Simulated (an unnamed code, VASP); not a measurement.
**Nb: VASP beside the unnamed code**

```
CELL_PARAMETERS angstrom
4.68333 0.00000 0.00000
-2.34166 4.05588 0.00000
0.00000 0.00000 17.91200
ATOMIC_POSITIONS crystal
Nb 0.16667 0.33333 0.47183
Nb 0.50000 0.00000 0.50000
Nb 0.83333 0.66667 0.52817
```

Alike in both runs: functional PBE; k mesh 9 × 9 × 1; occupations fermi-dirac, width 0.08 eV; no spin polarisation.

The unnamed code relaxed the structure, and its values are those at the end. VASP's run is a single point on that final structure, the one shown.

|  | VASP | unnamed code |
| --- | --- | --- |
| version | VASP 6.6.1 | unnamed code |
| potentials or method | VASP PAW PBE potentials, release 64 (Nb_sv) | PAW with the unnamed code's default frozen-core files, scalar-relativistic |
| plane-wave cutoff (eV) | 520 | 420 |
| valence electrons in the cell | 39 | 39 |

```csv
,VASP,unnamed code,unnamed code less VASP
rms of the force components (eV/Å),0.005,0.003,-0.0017
```

The unnamed code's warnings: stress scf threshold loose, xc potential rough in thin density.

Cost of the runs:

|  | VASP | unnamed code |
| --- | --- | --- |
| wall time | not given | 68 s |
| run on | 1 core | 1 thread |
| processor | Intel Xeon 6975P-C (Granite Rapids) | Arm Neoverse V1 |
| launch command | `mpirun -np 1 vasp_std > vasp.out` | `dft run input.yaml --threads 1 --pin off --max-ram 3584MiB --backend cpu --events-out ev --progress --plain --runs-dir out` |

Each run was timed once on a host shared with other jobs, which can slow it. The unnamed code's time covers its whole relaxation, of 7 steps. The unnamed code was a development build.
